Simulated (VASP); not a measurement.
# Ge (P6_3/mmc) in VASP: further runs

The runs below take Ge through single point, with PBEsol.

All numbers are computed with VASP 6.6.1; they aren't measurements. Logs are shortened: lines on timing, memory, paths and dates and some standing lists are left out, and cuts for length are marked.

### 1 The cell of the first run

The structure is hexagonal, space group P6_3/mmc (No. 194). Conventional cell: a = 4.000 Å, b = 4.000 Å, c = 6.589 Å, α = 90.00°, β = 90.00°, γ = 120.00°. Ge (site symmetry 3m) has 4 Ge at 2.45 to 2.47 Å within 3.2 Å.

This isn't the form of Ge at room conditions, which is diamond.

### 2 Single point, PBEsol

The input, INCAR:

```
PREC = Accurate ; ENCUT = 500
EDIFF = 1E-6 ; ISMEAR = 0
SIGMA = 0.1 ; LREAL = F
LASPH = T ; NELM = 120
ALGO = Normal ; ISIF = 2
LWAVE = F ; LCHARG = T
GGA = PS ; LELF = T
LVHAR = T ; NBANDS = 36
GGA_COMPAT = F
```

The input, KPOINTS:

```
Automatic mesh
0
Gamma
  9 9 5
```

The input, POSCAR:

```
Ge
1.0
    3.9997550619     -0.0000028883      0.0000000000
   -1.9998750296      3.4638909366      0.0000000000
    0.0000000000      0.0000000000      6.5885887219
Ge
4
Direct
    0.6666666667      0.3333333333      0.0627065960
    0.3333333333      0.6666666667      0.5627065960
    0.6666666667      0.3333333333      0.4372934040
    0.3333333333      0.6666666667      0.9372934040
```

Potentials or basis: VASP PAW PBE potentials, release 64 (Ge_d).

The run is started by

```console
> cat potpaw_PBE.64/Ge_d/POTCAR > POTCAR
> mpirun -np 1 vasp_std > vasp.out
```

OUTCAR:

```text
PREC = Accurate
   ENCUT = 500
   EDIFF = 1E-6
   ISMEAR = 0
   LREAL = F
   LASPH = T
   NELM = 120
   ISIF = 2
   GGA = PS

 ion  position               nearest neighbor table
   1  0.667  0.333  0.063-   4 2.45   4 2.45   4 2.45   3 2.47
   2  0.333  0.667  0.563-   3 2.45   3 2.45   3 2.45   4 2.47
   3  0.667  0.333  0.437-   2 2.45   2 2.45   2 2.45   1 2.47
   4  0.333  0.667  0.937-   1 2.45   1 2.45   1 2.45   2 2.47

  LATTYP: Found a hexagonal cell.
 ALAT       =     3.9997550619
 C/A-ratio  =     1.6472480489

  Lattice vectors:

 A1 = (   3.9997550619,  -0.0000028883,   0.0000000000)
 A2 = (  -1.9998750296,   3.4638909366,   0.0000000000)
 A3 = (   0.0000000000,   0.0000000000,   6.5885887219)

Analysis of symmetry for initial positions (statically):
=====================================================================
 Subroutine PRICEL returns:
 Original cell was already a primitive cell.

 Routine SETGRP: Setting up the symmetry group for a
 hexagonal supercell.

 Subroutine GETGRP returns: Found 24 space group operations
 (whereof 12 operations were pure point group operations)
 out of a pool of 24 trial point group operations.

The static configuration has the point symmetry D_3d.
 The point group associated with its full space group is D_6h.

Analysis of symmetry for dynamics (positions and initial velocities):
=====================================================================
 Subroutine PRICEL returns:
 Original cell was already a primitive cell.

 Routine SETGRP: Setting up the symmetry group for a
 hexagonal supercell.

 Subroutine GETGRP returns: Found 24 space group operations
 (whereof 12 operations were pure point group operations)
 out of a pool of 24 trial point group operations.

The dynamic configuration has the point symmetry D_3d.
 The point group associated with its full space group is D_6h.

 Subroutine INISYM returns: Found 24 space group operations
 (whereof 12 operations are pure point group operations),
 and found     1 'primitive' translations

----------------------------------------------------------------------------------------

                                     Primitive cell

  volume of cell :      91.2830

  direct lattice vectors                    reciprocal lattice vectors
     3.999755062 -0.000002888  0.000000000     0.250015414  0.144346226  0.000000000
    -1.999875030  3.463890937  0.000000000     0.000000208  0.288692813  0.000000000
     0.000000000  0.000000000  6.588588722     0.000000000  0.000000000  0.151777572

  length of vectors
     3.999755062  3.999755062  6.588588722     0.288692813  0.288692813  0.151777572

  position of ions in fractional coordinates (direct lattice)
     0.666666667  0.333333333  0.062706596
     0.333333333  0.666666667  0.562706596
     0.666666667  0.333333333  0.437293404
     0.333333333  0.666666667  0.937293404

  ion indices of the primitive-cell ions
   primitive index   ion index
                 1           1
                 2           2
                 3           3
                 4           4

----------------------------------------------------------------------------------------

 KPOINTS: Automatic mesh

Automatic generation of k-mesh.
 Grid dimensions read from file:
 generate k-points for:    9    9    5

 Generating k-lattice:

  Cartesian coordinates                     Fractional coordinates (reciprocal lattice)
     0.027779490  0.016038470  0.000000000     0.111111111 -0.000000000  0.000000000
     0.000000023  0.032076979  0.000000000     0.000000000  0.111111111  0.000000000
     0.000000000  0.000000000  0.030355514     0.000000000  0.000000000  0.200000000

  Length of vectors
     0.032076979  0.032076979  0.030355514

  Shift w.r.t. Gamma in fractional coordinates (k-lattice)
     0.000000000  0.000000000  0.000000000

 Subroutine IBZKPT returns following result:
 ===========================================

 Found     36 irreducible k-points:

 Following reciprocal coordinates:
            Coordinates               Weight
  0.000000  0.000000  0.000000      1.000000
  0.111111 -0.000000  0.000000      6.000000
  0.222222 -0.000000  0.000000      6.000000
  0.333333 -0.000000  0.000000      6.000000
  0.444444 -0.000000  0.000000      6.000000
  0.111111  0.111111  0.000000      6.000000
[... 16 lines left out ...]
  0.333333  0.222222  0.200000     24.000000
  0.333333  0.333333  0.200000      4.000000
 [... further k-points ...]
   k-points           NKPTS =     36   k-points in BZ     NKDIM =     36   number of bands    NBANDS=     36
   number of dos      NEDOS =    301   number of ions     NIONS =      4
   total plane-waves  NPLWV =  43200
   dimension x,y,z NGX =    30 NGY =   30 NGZ =   48
   dimension x,y,z NGXF=    60 NGYF=   60 NGZF=   96
   ions per type =               4
   NGX,Y,Z   is equivalent  to a cutoff of  12.47, 12.47, 12.11 a.u.
   NGXF,Y,Z  is equivalent  to a cutoff of  24.94, 24.94, 24.22 a.u.
 SYSTEM =  unknown system
   PREC   = accura    normal or accurate (medium, high low for compatibility)
   ISTART =      0    job   : 0-new  1-cont  2-samecut
   ICHARG =      2    charge: 1-file 2-atom 10-const
   ISPIN  =      1    spin polarized calculation?
   LNONCOLLINEAR =      F non collinear calculations
   LSORBIT =      F    spin-orbit coupling
   LASPH  =      T    aspherical Exc in radial PAW
   ENCUT  =  500.0 eV  36.75 Ry    6.06 a.u.   7.29  7.29 12.01*2*pi/ulx,y,z
   NELM   =    120;   NELMIN=  2; NELMDL= -5     # of ELM steps
   EDIFF  = 0.1E-05   stopping-criterion for ELM
   LREAL  =      F    real-space projection
   EDIFFG = 0.1E-04   stopping-criterion for IOM
   NSW    =      0    number of steps for IOM
   IBRION =     -1    ionic relax: 0-MD 1-quasi-New 2-CG
   NFREE  =      0    steps in history (QN), initial steepest desc. (CG)
   ISIF   =      2    stress and relaxation
   ISYM   =      2    0-nonsym 1-usesym 2-fastsym
   POTIM  = 0.5000    time-step for ionic-motion
   TEBEG  =    0.0;   TEEND  =   0.0 temperature during run
   PSTRESS=    0.0 pullay stress
   NELECT =      56.0000    total number of electrons
   NUPDOWN=      -1.0000    fix difference up-down
   EMIN   =  10.00;   EMAX   =-10.00  energy-range for DOS
   EFERMI =   0.00;   METHOD = LEGACY
   ISMEAR =     0;   SIGMA  =   0.10  broadening in eV -4-tet -1-fermi 0-gaus
   EFERMI_NEDOS =   21; number of points for ismear=-14 and -15
   IALGO  =     38    algorithm
   IMIX   =      4    mixing-type and parameters
     AMIX     =   0.40;   BMIX     =  1.00
     AMIX_MAG =   1.60;   BMIX_MAG =  1.00
  volume/ion in A,a.u.               =      22.82       154.00
  Fermi-wavevector in a.u.,A,eV,Ry     =   1.391044  2.628692 26.327324  1.935004
  Thomas-Fermi vector in A             =   2.514921
   LORBIT       =      0    0 simple, 1 ext, 2 COOP (PROOUT), +10 PAW based schemes
   GGA     = PS    functional components
   LHFCALC =     F    Hartree Fock is set to
   AEXX    =    0.0000 exact exchange contribution
   IVDW    =     0    specifies the selected vdW correction
   LEPSILON=     F    determine dielectric tensor
   LRPA    =     F    only Hartree local field effects (RPA)
 non-spin polarized calculation
 Gauss-broadening in eV      SIGMA  =   0.10
  energy-cutoff  :      500.00
  volume of cell :       91.28
 maximum number of plane-waves:      2340
 NGX is ok and might be reduce to    30

 number of electron      56.0000073 magnetization

 Free energy of the ion-electron system (eV)
  ---------------------------------------------------
  ext. energy  EPLUGINS =         0.00000000
  ---------------------------------------------------
  free energy    TOTEN  =       -19.67988554 eV

  energy without entropy =      -19.67902408  energy(sigma->0) =      -19.67945481

 E-fermi :   4.8060     XC(G=0): -10.0850

 val. band max:        4.8032506651   @ k =   0.0000   0.0000   0.2000
 cond. band min:       4.8067321654   @ k =   0.0000   0.0000   0.0000
 fundamental gap:      0.0034815002
 Fermi energy:         4.8060164430

 k-point     1 :       0.0000    0.0000    0.0000
  band No.  band energies     occupation
      1     -20.0066      2.00000
      2     -20.0066      2.00000
      3     -19.9695      2.00000
      4     -19.9683      2.00000
      5     -19.9683      2.00000
      6     -19.9551      2.00000
[... 28 lines left out ...]
     35       9.3713      0.00000
     36      10.7757      0.00000

 k-point     2 :       0.1111   -0.0000    0.0000
  band No.  band energies     occupation
      1     -20.0143      2.00000
      2     -20.0092      2.00000
      3     -19.9768      2.00000
      4     -19.9726      2.00000
      5     -19.9683      2.00000
      6     -19.9463      2.00000
[... 28 lines left out ...]
     35       9.9062      0.00000
     36      11.0721      0.00000

 k-point     3 :       0.2222   -0.0000    0.0000
  band No.  band energies     occupation
      1     -20.0238      2.00000
      2     -20.0134      2.00000
      3     -19.9889      2.00000
      4     -19.9806      2.00000
      5     -19.9656      2.00000
      6     -19.9356      2.00000
[... 28 lines left out ...]
     35      10.7274      0.00000
     36      11.2005      0.00000
[... 742 lines left out ...]
 k-point    23 :       0.3333    0.2222    0.2000
  band No.  band energies     occupation
      1     -20.0278      2.00000
      2     -20.0165      2.00000
      3     -20.0101      2.00000
      4     -20.0089      2.00000
      5     -19.9227      2.00000
      6     -19.8967      2.00000
[... 28 lines left out ...]
     35      11.9382      0.00000
     36      12.3138      0.00000

 k-point    24 :       0.3333    0.3333    0.2000
  band No.  band energies     occupation
      1     -20.0312      2.00000
      2     -20.0144      2.00000
      3     -20.0136      2.00000
      4     -20.0136      2.00000
      5     -19.9044      2.00000
      6     -19.9044      2.00000
[... 28 lines left out ...]
     35      11.8201      0.00000
     36      11.8201      0.00000

 [... further k-points ...]

------------------------ aborting loop because EDIFF is reached ----------------------------------------

  FORCE on cell =-STRESS in cart. coord.  units (eV):
  Direction    XX          YY          ZZ          XY          YZ          ZX
  --------------------------------------------------------------------------------------
  -------------------------------------------------------------------------------------
  Total       -0.1110603     -0.1110603     -0.0731439     -0.0000000      0.0000000      0.0000000
  in kB       -1.9493041     -1.9493041     -1.2838052     -0.0000000      0.0000000      0.0000000
  external PRESSURE =      -1.7274711 kB  Pullay stress =       0.0000000 kB

 VOLUME and BASIS-vectors are now :
 -----------------------------------------------------------------------------
  energy-cutoff  :      500.00
  volume of cell :       91.28
      direct lattice vectors                 reciprocal lattice vectors
     3.999755062 -0.000002888  0.000000000     0.250015414  0.144346226  0.000000000
    -1.999875030  3.463890937  0.000000000     0.000000208  0.288692813  0.000000000
     0.000000000  0.000000000  6.588588722     0.000000000  0.000000000  0.151777572

 POSITION                                       TOTAL-FORCE (eV/Angst)
 -----------------------------------------------------------------------------------
      1.99988      1.15463      0.41315        -0.000000     -0.000000      0.006681
      0.00000      2.30926      3.70744         0.000000      0.000000      0.006681
      1.99988      1.15463      2.88115        -0.000000      0.000000     -0.006681
      0.00000      2.30926      6.17544        -0.000000     -0.000000     -0.006681
 -----------------------------------------------------------------------------------
    total drift:                               -0.000000      0.000000     -0.000000

  FREE ENERGIE OF THE ION-ELECTRON SYSTEM (eV)
  ---------------------------------------------------
  free  energy   TOTEN  =       -19.6798855450 eV

  energy  without entropy=      -19.6790240756  energy(sigma->0) =      -19.67945481
```

Wall time 1.8 min (1 thread of Intel Xeon (Emerald Rapids), shared host); peak memory 0.24 GiB.

What came out:

```
Free energy            : -19.6799 eV
Pressure               : -0.2 GPa
Largest force          : 0.007 eV/Å
Band gap on the k mesh : zero (filled and empty bands overlap)
```

Forces on the atoms (eV/Å):
```
Ge   0.000  0.000  0.007
Ge   0.000  0.000  0.007
Ge   0.000  0.000 -0.007
Ge   0.000  0.000 -0.007
```

Levels at points of the mesh, in eV from the Fermi level:
```csv
k point,band 25,band 26,band 27,band 28,band 29,band 30,band 31,band 32
"(0.00, 0.00, 0.00)",-1.47,-0.13,-0.12,0.00,0.14,0.14,2.26,2.26
```

Caveat: semilocal functionals underestimate gaps, and a narrow one can read as zero; the PAW data sets were made with another functional, which shifts forces and pressure a little.

### 3 Single point, PBEsol

The input, INCAR:

```
SYSTEM = Ge
ALGO = Normal
EDIFF = 1E-6
ENCUT = 500
GGA = PS
GGA_COMPAT = .FALSE.
ISIF = 2
ISMEAR = 0
LASPH = .TRUE.
LCHARG = .FALSE.
LREAL = .FALSE.
LWAVE = .FALSE.
NBANDS = 36
NELM = 120
PREC = Accurate
SIGMA = 0.1
```

The input, KPOINTS:

```
k-points
0
G
  9 9 5
  0 0 0
```

POSCAR, as its differences from that of step 2:

```diff
@@ -2,4 +2,4 @@
 1.0
-    3.9997550619     -0.0000028883      0.0000000000
-   -1.9998750296      3.4638909366      0.0000000000
+    3.9997550617     -0.0000028883      0.0000000000
+   -1.9998750295      3.4638909365      0.0000000000
     0.0000000000      0.0000000000      6.5885887219
```

Potentials or basis: VASP PAW PBE potentials, release 64 (Ge_d).

The run is started by

```console
> cat potpaw_PBE.64/Ge_d/POTCAR > POTCAR
> mpirun -np 1 vasp_std > vasp.out
```

Wall time 96 s (1 thread of Intel Xeon (Emerald Rapids), shared host); peak memory 0.24 GiB.

The run converged. Its results:

- Free energy: -19.6799 eV
- Pressure: -0.2 GPa
- Largest force: 0.007 eV/Å
- Band gap on the k mesh: zero (filled and empty bands overlap)

Forces in eV/Å, atoms in the order of the input:
```
Ge   0.000  0.000  0.007
Ge   0.000  0.000  0.007
Ge   0.000  0.000 -0.007
Ge   0.000  0.000 -0.007
```

Levels at points of the mesh, in eV from the Fermi level:
| k point | band 24 | band 25 | band 26 | band 27 | band 28 | band 29 | band 30 | band 31 | band 32 | band 33 |
| --- | --- | --- | --- | --- | --- | --- | --- | --- | --- | --- |
| (0.00, 0.00, 0.00) | -1.47 | -1.47 | -0.13 | -0.12 | 0.00 | 0.14 | 0.14 | 2.26 | 2.26 | 2.77 |

Caveat: semilocal functionals underestimate gaps, and a narrow one can read as zero; the PAW data sets were made with another functional, which shifts forces and pressure a little.
